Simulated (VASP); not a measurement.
Set up this calculation in VASP 6.6.1, as the native input.

| Property | Result |
| --- | --- |
| Task | single point |
| Functional | PBEsol |
| Potentials or basis | VASP PAW PBE potentials, release 64 (Mn_pv) |
| Cutoff | 520 eV |
| k mesh | 11 × 11 × 15 |
| Occupations | fermi-dirac, width 0.1 eV |
| Spin | no spin polarisation |
| Dipole correction | no |
| Further INCAR settings | ALGO = Normal; EDIFF = 1e-06; NBANDS = 26 |

The structure of Mn lies in POSCAR:

```
Mn
1.0
    4.0055381596      0.0000000000      0.0000000000
   -2.0027690798      3.4688978020      0.0000000000
    0.0000000000      0.0000000000      2.5142008658
Mn
3
Direct
    0.0000000000      1.0000000000      0.0000000000
    0.3333333333      0.6666666667      0.5000000000
    0.6666666667      0.3333333333      0.5000000000
```

This isn't the form of Mn at room conditions, which is a 58-atom cubic cell.

The input as run:

INCAR

```
SYSTEM = Mn
PREC = Accurate ; ENCUT = 520
EDIFF = 1E-6 ; ISMEAR = -1
SIGMA = 0.1 ; LREAL = .False.
LASPH = .True. ; NELM = 100
ALGO = Normal ; ISIF = 2
LWAVE = .False. ; LCHARG = .False.
GGA = PS ; NBANDS = 26
```

KPOINTS

```
Automatic mesh
0
Gamma
  11 11 15
  0 0 0
```

Potentials or basis: VASP PAW PBE potentials, release 64 (Mn_pv).

Launch:

```console
$ cat potpaw_PBE.64/Mn_pv/POTCAR > POTCAR
$ mpirun -np 1 vasp_std > vasp.out
```

It gave:

```json
{"Pressure": "-26.6 GPa", "Band gap on the k mesh": "zero (an odd number of electrons rules out a gap without spin polarisation)"}
```

Caveat: the cell stands under tension; the PAW data sets were made with another functional, which shifts forces and pressure a little; the run has no spin polarisation.

Wall time 3 min on 1 thread of Intel Xeon 8259CL, with other jobs on the host, peak memory 0.21 GiB.
